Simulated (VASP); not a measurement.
# Co (P4/mmm) in VASP: single point with PBE

Aim: the single point of Co with PBE.

Everything below comes from runs of VASP 6.6.1. Logs are shortened: lines on timing, memory, paths and dates and some standing lists are left out, and cuts for length are marked.

## (1) The cell of the first run

The typed cell holds 1 atom: a = 2.339 Å, b = 2.339 Å, c = 2.335 Å, α = 90.00°, β = 90.00°, γ = 90.00°.

The cell was generated, and may not be a known phase.

## (2) Single point, PBE, collinear spin, ferromagnetic start

File INCAR:

```
PREC = Accurate ; ENCUT = 600
EDIFF = 1E-6 ; ISMEAR = 0
SIGMA = 0.1 ; LREAL = F
LASPH = T ; NELM = 200
ALGO = Normal ; ISIF = 2
LWAVE = F ; LCHARG = T
ISPIN = 2 ; MAGMOM = 3
LORBIT = 11 ; LMAXMIX = 4
GGA = PE ; LELF = T
LVHAR = T ; NBANDS = 14
GGA_COMPAT = F
```

File KPOINTS:

```
regular mesh
0
Gamma
  8 8 6
```

File POSCAR:

```
Co
1.0
    2.3387594590      0.0000000000      0.0000000000
    0.0000000000      2.3387594590      0.0000000000
    0.0000000000      0.0000000000      2.3347704242
Co
1
Direct
    0.5000000000      0.5000000000      0.0000000000
```

Potentials or basis: VASP PAW PBE potentials, release 64 (Co).

On the command line:

```
$ cat potpaw_PBE.64/Co/POTCAR > POTCAR
$ mpirun -np 1 vasp_std > vasp.out
```

OUTCAR:

```text
PREC = Accurate
   ENCUT = 600
   EDIFF = 1E-6
   ISMEAR = 0
   LREAL = F
   LASPH = T
   NELM = 200
   ISIF = 2
   ISPIN = 2
   LORBIT = 11
   GGA = PE

 ion  position               nearest neighbor table
   1  0.500  0.500  0.000-

  LATTYP: Found a simple tetragonal cell.
 ALAT       =     2.3387594590
 C/A-ratio  =     0.9982943800

  Lattice vectors:

 A1 = (   2.3387594590,   0.0000000000,   0.0000000000)
 A2 = (   0.0000000000,   2.3387594590,   0.0000000000)
 A3 = (   0.0000000000,   0.0000000000,   2.3347704242)

Analysis of symmetry for initial positions (statically):
=====================================================================
 Subroutine PRICEL returns:
 Original cell was already a primitive cell.

 Routine SETGRP: Setting up the symmetry group for a
 simple tetragonal supercell.

 Subroutine GETGRP returns: Found 16 space group operations
 (whereof 16 operations were pure point group operations)
 out of a pool of 16 trial point group operations.

The static configuration has the point symmetry D_4h.

Analysis of symmetry for dynamics (positions and initial velocities):
=====================================================================
 Subroutine PRICEL returns:
 Original cell was already a primitive cell.

 Routine SETGRP: Setting up the symmetry group for a
 simple tetragonal supercell.

 Subroutine GETGRP returns: Found 16 space group operations
 (whereof 16 operations were pure point group operations)
 out of a pool of 16 trial point group operations.

The dynamic configuration has the point symmetry D_4h.

Analysis of structural, dynamic, and magnetic symmetry:
=====================================================================
 Subroutine PRICEL returns:
 Original cell was already a primitive cell.

 Routine SETGRP: Setting up the symmetry group for a
 simple tetragonal supercell.

 Subroutine GETGRP returns: Found 16 space group operations
 (whereof 16 operations were pure point group operations)
 out of a pool of 16 trial point group operations.

The overall configuration has the point symmetry D_4h.

 Subroutine INISYM returns: Found 16 space group operations
 (whereof 16 operations are pure point group operations),
 and found     1 'primitive' translations

----------------------------------------------------------------------------------------

                                     Primitive cell

  volume of cell :      12.7707

  direct lattice vectors                    reciprocal lattice vectors
     2.338759459  0.000000000  0.000000000     0.427577106  0.000000000  0.000000000
     0.000000000  2.338759459  0.000000000     0.000000000  0.427577106  0.000000000
     0.000000000  0.000000000  2.334770424     0.000000000  0.000000000  0.428307636

  length of vectors
     2.338759459  2.338759459  2.334770424     0.427577106  0.427577106  0.428307636

  position of ions in fractional coordinates (direct lattice)
     0.500000000  0.500000000  0.000000000

  ion indices of the primitive-cell ions
   primitive index   ion index
                 1           1

----------------------------------------------------------------------------------------

 KPOINTS: regular mesh

Automatic generation of k-mesh.
 Grid dimensions read from file:
 generate k-points for:    8    8    6

 Generating k-lattice:

  Cartesian coordinates                     Fractional coordinates (reciprocal lattice)
     0.053447138  0.000000000  0.000000000     0.125000000  0.000000000  0.000000000
     0.000000000  0.053447138  0.000000000     0.000000000  0.125000000  0.000000000
     0.000000000  0.000000000  0.071384606     0.000000000  0.000000000  0.166666667

  Length of vectors
     0.053447138  0.053447138  0.071384606

  Shift w.r.t. Gamma in fractional coordinates (k-lattice)
     0.000000000  0.000000000  0.000000000

 Subroutine IBZKPT returns following result:
 ===========================================

 Found     60 irreducible k-points:

 Following reciprocal coordinates:
            Coordinates               Weight
  0.000000  0.000000  0.000000      1.000000
  0.125000  0.000000  0.000000      4.000000
  0.250000  0.000000  0.000000      4.000000
  0.375000  0.000000  0.000000      4.000000
  0.500000  0.000000  0.000000      2.000000
  0.125000  0.125000  0.000000      4.000000
[... 16 lines left out ...]
  0.375000  0.125000  0.166667     16.000000
  0.500000  0.125000  0.166667      8.000000
 [... further k-points ...]
   k-points           NKPTS =     60   k-points in BZ     NKDIM =     60   number of bands    NBANDS=     14
   number of dos      NEDOS =    301   number of ions     NIONS =      1
   total plane-waves  NPLWV =   8000
   dimension x,y,z NGX =    20 NGY =   20 NGZ =   20
   dimension x,y,z NGXF=    40 NGYF=   40 NGZF=   40
   ions per type =               1
   NGX,Y,Z   is equivalent  to a cutoff of  14.22, 14.22, 14.24 a.u.
   NGXF,Y,Z  is equivalent  to a cutoff of  28.43, 28.43, 28.48 a.u.
 SYSTEM =  unknown system
   PREC   = accura    normal or accurate (medium, high low for compatibility)
   ISTART =      0    job   : 0-new  1-cont  2-samecut
   ICHARG =      2    charge: 1-file 2-atom 10-const
   ISPIN  =      2    spin polarized calculation?
   LNONCOLLINEAR =      F non collinear calculations
   LSORBIT =      F    spin-orbit coupling
   LASPH  =      T    aspherical Exc in radial PAW
   ENCUT  =  600.0 eV  44.10 Ry    6.64 a.u.   4.67  4.67  4.66*2*pi/ulx,y,z
   NELM   =    200;   NELMIN=  2; NELMDL= -5     # of ELM steps
   EDIFF  = 0.1E-05   stopping-criterion for ELM
   LREAL  =      F    real-space projection
   EDIFFG = 0.1E-04   stopping-criterion for IOM
   NSW    =      0    number of steps for IOM
   IBRION =     -1    ionic relax: 0-MD 1-quasi-New 2-CG
   NFREE  =      0    steps in history (QN), initial steepest desc. (CG)
   ISIF   =      2    stress and relaxation
   ISYM   =      2    0-nonsym 1-usesym 2-fastsym
   POTIM  = 0.5000    time-step for ionic-motion
   TEBEG  =    0.0;   TEEND  =   0.0 temperature during run
   PSTRESS=    0.0 pullay stress
   NELECT =       9.0000    total number of electrons
   NUPDOWN=      -1.0000    fix difference up-down
   EMIN   =  10.00;   EMAX   =-10.00  energy-range for DOS
   EFERMI =   0.00;   METHOD = LEGACY
   ISMEAR =     0;   SIGMA  =   0.10  broadening in eV -4-tet -1-fermi 0-gaus
   EFERMI_NEDOS =   21; number of points for ismear=-14 and -15
   IALGO  =     38    algorithm
   IMIX   =      4    mixing-type and parameters
     AMIX     =   0.40;   BMIX     =  1.00
     AMIX_MAG =   1.60;   BMIX_MAG =  1.00
  volume/ion in A,a.u.               =      12.77        86.18
  Fermi-wavevector in a.u.,A,eV,Ry     =   1.456858  2.753062 28.877486  2.122435
  Thomas-Fermi vector in A             =   2.573727
   LORBIT       =     11    0 simple, 1 ext, 2 COOP (PROOUT), +10 PAW based schemes
   GGA     = PE    functional components
   LHFCALC =     F    Hartree Fock is set to
   AEXX    =    0.0000 exact exchange contribution
   IVDW    =     0    specifies the selected vdW correction
   LEPSILON=     F    determine dielectric tensor
   LRPA    =     F    only Hartree local field effects (RPA)
 spin polarized calculation
 Gauss-broadening in eV      SIGMA  =   0.10
  energy-cutoff  :      600.00
  volume of cell :       12.77
 maximum number of plane-waves:       441
 NGX is ok and might be reduce to    20

 number of electron       8.9999997 magnetization       1.8834999

 Free energy of the ion-electron system (eV)
  ---------------------------------------------------
  ext. energy  EPLUGINS =         0.00000000
  ---------------------------------------------------
  free energy    TOTEN  =        -6.28743262 eV

  energy without entropy =       -6.28239903  energy(sigma->0) =       -6.28491583

 E-fermi :   8.4636     XC(G=0): -12.3810

 val. band max:        8.4492790414   @ k =   0.2500   0.0000   0.5000
 cond. band min:       8.4664033585   @ k =   0.5000   0.2500   0.0000
 fundamental gap:      0.0171243171
 Fermi energy:         8.4635607645

 spin component 1

 k-point     1 :       0.0000    0.0000    0.0000
  band No.  band energies     occupation
      1       0.1644      1.00000
      2       4.0446      1.00000
      3       4.0822      1.00000
      4       7.2348      1.00000
      5       7.2348      1.00000
      6       7.2613      1.00000
      7      27.2400      0.00000
      8      27.2400      0.00000
      9      27.3376      0.00000
     10      31.1181      0.00000
     11      31.1689      0.00000
     12      35.4788      0.00000
     13      44.9791      0.00000
     14      48.4574      0.00000
[... 375 lines left out ...]
 k-point    24 :       0.5000    0.1250    0.1667
  band No.  band energies     occupation
      1       4.7274      1.00000
      2       4.8719      1.00000
      3       5.1326      1.00000
      4       5.8003      1.00000
      5       6.9094      1.00000
      6       9.6642      0.00000
      7      12.1331      0.00000
      8      27.9439      0.00000
      9      29.2559      0.00000
     10      29.7840      0.00000
     11      32.1363      0.00000
     12      41.8123      0.00000
     13      43.5135      0.00000
     14      43.7276      0.00000

 [... further k-points ...]

 spin component 2

 k-point     1 :       0.0000    0.0000    0.0000
  band No.  band energies     occupation
      1       0.3241      1.00000
      2       5.3993      1.00000
      3       5.4169      1.00000
      4       9.5928      0.00000
      5       9.5944      0.00000
      6       9.5944      0.00000
      7      27.6330      0.00000
      8      27.6330      0.00000
      9      27.7294      0.00000
     10      31.4406      0.00000
     11      31.4923      0.00000
     12      35.5103      0.00000
     13      48.7262      0.00000
     14      48.9525      0.00000
[... 375 lines left out ...]
 k-point    24 :       0.5000    0.1250    0.1667
  band No.  band energies     occupation
      1       5.8997      1.00000
      2       6.0159      1.00000
      3       6.5398      1.00000
      4       7.8776      1.00000
      5       9.1951      0.00000
      6      10.5999      0.00000
      7      13.2278      0.00000
      8      28.1366      0.00000
      9      29.9015      0.00000
     10      29.9159      0.00000
     11      32.6971      0.00000
     12      41.9220      0.00000
     13      43.7975      0.00000
     14      43.9997      0.00000

 [... further k-points ...]

------------------------ aborting loop because EDIFF is reached ----------------------------------------

  FORCE on cell =-STRESS in cart. coord.  units (eV):
  Direction    XX          YY          ZZ          XY          YZ          ZX
  --------------------------------------------------------------------------------------
  -------------------------------------------------------------------------------------
  Total       -0.0446603     -0.0446603     -0.0502060     -0.0000000      0.0000000      0.0000000
  in kB       -5.6029483     -5.6029483     -6.2986937     -0.0000000      0.0000000      0.0000000
  external PRESSURE =      -5.8348635 kB  Pullay stress =       0.0000000 kB

 VOLUME and BASIS-vectors are now :
 -----------------------------------------------------------------------------
  energy-cutoff  :      600.00
  volume of cell :       12.77
      direct lattice vectors                 reciprocal lattice vectors
     2.338759459  0.000000000  0.000000000     0.427577106  0.000000000  0.000000000
     0.000000000  2.338759459  0.000000000     0.000000000  0.427577106  0.000000000
     0.000000000  0.000000000  2.334770424     0.000000000  0.000000000  0.428307636

 POSITION                                       TOTAL-FORCE (eV/Angst)
 -----------------------------------------------------------------------------------
      1.16938      1.16938      0.00000         0.000000      0.000000      0.000000
 -----------------------------------------------------------------------------------
    total drift:                               -0.000000     -0.000000     -0.000000

  FREE ENERGIE OF THE ION-ELECTRON SYSTEM (eV)
  ---------------------------------------------------
  free  energy   TOTEN  =        -6.2874326211 eV

  energy  without entropy=       -6.2823990321  energy(sigma->0) =       -6.28491583

 total charge

# of ion       s       p       d       tot
------------------------------------------
    1        0.493   0.408   7.266   8.168

 magnetization (x)

# of ion       s       p       d       tot
------------------------------------------
    1        0.006  -0.003   1.886   1.889
```

Run time: 34 s. Hardware: 1 thread of Intel Xeon 8481C, shared host; peak memory 0.14 GiB.

What came out:

```
Free energy                                           : -6.2874 eV
Pressure                                              : -0.6 GPa
Net moment                                            : 1.88 μB per cell
Site moments                                          : Co +1.89 μB
Valence electrons inside the program's atomic spheres : Co 8.17
```

Levels at points of the mesh, in eV from the Fermi level:
Spin up:
```csv
k point,band 2,band 3,band 4,band 5,band 6,band 7,band 8,band 9
"(0.00, 0.00, 0.00)",-4.42,-4.38,-1.23,-1.23,-1.20,18.78,18.78,18.87
"(0.50, 0.00, 0.00)",-3.96,-2.32,-2.30,-1.43,-1.13,3.37,23.35,25.91
"(0.50, 0.50, 0.00)",-3.56,-2.10,-2.10,-0.11,4.79,4.79,10.74,11.21
"(0.00, 0.00, 0.50)",-3.93,-2.34,-2.34,-1.44,-1.10,3.40,23.31,25.86
"(0.50, 0.00, 0.50)",-3.51,-2.12,-2.08,-0.12,4.79,4.84,10.74,11.26
"(0.50, 0.50, 0.50)",-4.29,-4.24,-0.07,-0.05,11.42,11.48,11.48,12.99
```
Spin down:
| k point | band 1 | band 2 | band 3 | band 4 | band 5 | band 6 | band 7 | band 8 |
| --- | --- | --- | --- | --- | --- | --- | --- | --- |
| (0.00, 0.00, 0.00) | -8.14 | -3.06 | -3.05 | 1.13 | 1.13 | 1.13 | 19.17 | 19.17 |
| (0.50, 0.00, 0.00) | -3.66 | -2.54 | -1.39 | -0.14 | -0.13 | 1.24 | 4.57 | 23.21 |
| (0.50, 0.50, 0.00) | -3.70 | -2.19 | 0.14 | 0.14 | 1.65 | 4.99 | 4.99 | 11.43 |
| (0.00, 0.00, 0.50) | -3.65 | -2.52 | -1.37 | -0.15 | -0.15 | 1.24 | 4.60 | 23.18 |
| (0.50, 0.00, 0.50) | -3.71 | -2.17 | 0.12 | 0.13 | 1.64 | 5.01 | 5.02 | 11.45 |
| (0.50, 0.50, 0.50) | -2.51 | -2.51 | -2.49 | 1.70 | 1.71 | 11.86 | 11.86 | 11.86 |

Caveat: the k points lie up to 0.45 Å⁻¹ apart.
